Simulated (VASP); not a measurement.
Here is a VASP 6.6.1 calculation.

Contents of INCAR:

```
PREC = Accurate ; ENCUT = 500
EDIFF = 1E-6 ; ISMEAR = 0
SIGMA = 0.1 ; LREAL = F
LASPH = T ; NELM = 120
ALGO = Normal ; ISIF = 2
LWAVE = F ; LCHARG = F
GGA = PE ; NBANDS = 12
GGA_COMPAT = F
```

Contents of KPOINTS:

```
regular mesh
0
Gamma
  6 6 6
```

The input POSCAR:

```
Nb
1.0
   -1.6639500000      1.6639500000      1.6639500000
    1.6639500000     -1.6639500000      1.6639500000
    1.6639500000      1.6639500000     -1.6639500000
Nb
1
Direct
    0.0000000000      0.0000000000      0.0000000000
```

Potentials or basis: VASP PAW PBE potentials, release 64 (Nb_sv).

Launch:

```sh
$ cat potpaw_PBE.64/Nb_sv/POTCAR > POTCAR
$ mpirun -np 1 vasp_std > vasp.out
```

**Question.** What does it give for the band gap on the k mesh?

**Answer.** Zero (an odd number of electrons rules out a gap without spin polarisation).

**Question.** What does it give for the pressure?

**Answer.** -5.7 GPa.

Caveat: the k points lie up to 0.45 Å⁻¹ apart, too coarse for converged energies and pressures of a metal.

Time and hardware: the PBE single point behind this took 8.2 s on one MPI rank of Intel Xeon (Emerald Rapids). The host was shared with other jobs, which can slow a run.
